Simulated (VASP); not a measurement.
Here is a VASP 6.6.1 calculation.

File INCAR:

```
SYSTEM = Se
PREC = Accurate ; ENCUT = 520
EDIFF = 1E-8 ; ISMEAR = -1
SIGMA = 0.03 ; LREAL = .False.
LASPH = .True. ; NELM = 80
ALGO = Normal ; ISIF = 2
LWAVE = .False. ; LCHARG = .False.
GGA = PE ; LEFG = .True.
NBANDS = 9
```

KPOINTS

```
regular mesh
0
Gamma
  16 16 16
  0 0 0
```

File POSCAR:

```
Se
1.0
    0.0000000000      2.1662468748      2.1662468748
    2.1662468748      0.0000000000      2.1662468748
    2.1662468748      2.1662468748      0.0000000000
Se
1
Direct
    0.0000000000      0.0000000000      0.0000000000
```

Potentials or basis: VASP PAW PBE potentials, release 64 (Se).

Run with:

```bash
$ cat potpaw_PBE.64/Se/POTCAR > POTCAR
$ mpirun -np 1 vasp_std > vasp.out
```

Problem. Predict the pressure.

Solution. 0.0 GPa.

Problem. Predict the band gap on the k mesh.

Solution. Zero (band 3 reaches 8.44 eV, above the bottom of band 4 at 3.19 eV).

Caveat: without QUAD_EFG the Cq values of the log hold for a quadrupole moment of 1 mb, not for the nuclei.

The VASP run behind this needed 7.4 s on one MPI rank of Intel Xeon 6975P-C (Granite Rapids). The host was shared with other jobs, which can slow a run.
